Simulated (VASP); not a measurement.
Sb5S2: single point with PBE

Sb5S2:

```xyz
7
Lattice="5.5068 0.0000 0.0000 -2.7534 4.7691 0.0000 0.0000 0.0000 8.2129" Properties=species:S:1:pos:R:3 pbc="T T T"
Sb    0.0000    3.1794    1.5912
Sb    0.0000    3.1794    6.6217
Sb    2.7534    1.5897    6.6217
Sb    2.7534    1.5897    1.5912
Sb    0.0000    0.0000    0.0000
S     0.0000    3.1794    4.1065
S     2.7534    1.5897    4.1065
```

The cell was generated, and may not be a known phase.

* Program: VASP 6.6.1
* Task: single point
* Functional: PBE
* Potentials or basis: VASP PAW PBE potentials, release 64 (Sb, S)
* Cutoff: 500 eV
* k mesh: 4 × 4 × 2
* Occupations: gaussian, width 0.2 eV
* Spin: no spin polarisation
* Dipole correction: no
* Further INCAR settings: ALGO = Normal; EDIFF = 1e-06; NBANDS = 28

```
Pressure               : -0.3 GPa
Largest force          : 0.031 eV/Å
Band gap on the k mesh : zero (an odd number of electrons rules out a gap without spin polarisation)
```

Forces in eV/Å, atoms in the order of the input:
```
Sb   0.000  0.000 -0.031
Sb   0.000  0.000  0.031
Sb   0.000  0.000  0.031
Sb   0.000  0.000 -0.031
Sb   0.000  0.000  0.000
S    0.000  0.000  0.000
S    0.000  0.000  0.000
```

Stress tensor (GPa, compression positive):
```
-0.29  0.00  0.00
 0.00 -0.29  0.00
 0.00  0.00 -0.40
```

Levels at points of the mesh, in eV from the Fermi level:
```csv
k point,band 15,band 16,band 17,band 18,band 19,band 20,band 21,band 22,band 23,band 24
"(0.00, 0.00, 0.00)",-1.95,-1.76,-1.76,-1.57,-0.55,-0.55,0.03,0.56,0.91,0.91
"(0.50, 0.00, 0.00)",-1.75,-1.09,-0.69,-0.18,0.03,0.65,1.14,1.58,2.25,2.46
"(0.00, 0.00, 0.50)",-2.43,-0.96,-0.96,-0.87,-0.87,-0.40,1.62,1.74,1.74,1.99
"(0.50, 0.00, 0.50)",-1.19,-0.99,-0.13,0.10,0.62,1.26,1.96,2.17,2.34,3.09
```

Run time: 52 s on 1 thread of Intel Xeon 8481C (shared host), peak memory 0.3 GiB.

Caveat: the k points lie up to 0.38 Å⁻¹ apart, too coarse for converged energies and pressures of a metal; spin-orbit coupling is left out, which moves the levels of the heavy elements; an odd number of electrons without spin polarisation forces a metal; a magnetic or distorted state may lie lower.
